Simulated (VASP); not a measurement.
Here is a VASP 6.6.1 calculation.

Contents of INCAR:

```
SYSTEM = NaSnBr3
PREC = Accurate ; ENCUT = 520
EDIFF = 1E-6 ; ISMEAR = 0
SIGMA = 0.01 ; LREAL = .False.
LASPH = .True. ; NELM = 80
ALGO = Normal ; ISIF = 2
LWAVE = .False. ; LCHARG = .False.
GGA = PE ; NBANDS = 29
```

File KPOINTS:

```
Automatic mesh
0
Gamma
  4 4 4
  0 0 0
```

The input POSCAR:

```
NaSnBr3
1.0
    5.9573095363      0.0000000000      0.0000000000
    0.0000000000      5.9573095363      0.0000000000
    0.0000000000      0.0000000000      5.9573095363
Na Sn Br
1 1 3
Direct
    0.0000000000      0.0000000000      0.0000000000
    0.5000000000      0.5000000000      0.5000000000
    0.5000000000      0.5000000000      0.0000000000
    0.5000000000      0.0000000000      0.5000000000
    0.0000000000      0.5000000000      0.5000000000
```

Potentials or basis: VASP PAW PBE potentials, release 64 (Na_pv, Sn_d, Br).

Launch:

```bash
$ cat potpaw_PBE.64/Na_pv/POTCAR potpaw_PBE.64/Sn_d/POTCAR potpaw_PBE.64/Br/POTCAR > POTCAR
$ mpirun -np 1 vasp_std > vasp.out
```

(1) Predict the band gap on the k mesh.

(2) Estimate the pressure.

Answers

(1) 0.82 eV.

(2) -1.0 GPa.

Caveat: spin-orbit coupling is left out, which moves the levels of the heavy elements.

Cost: the PBE single point behind this (5 atoms in its input) took 90 s (wall time) on one MPI rank of Intel Xeon 8481C. The host was shared with other jobs, which can slow a run.
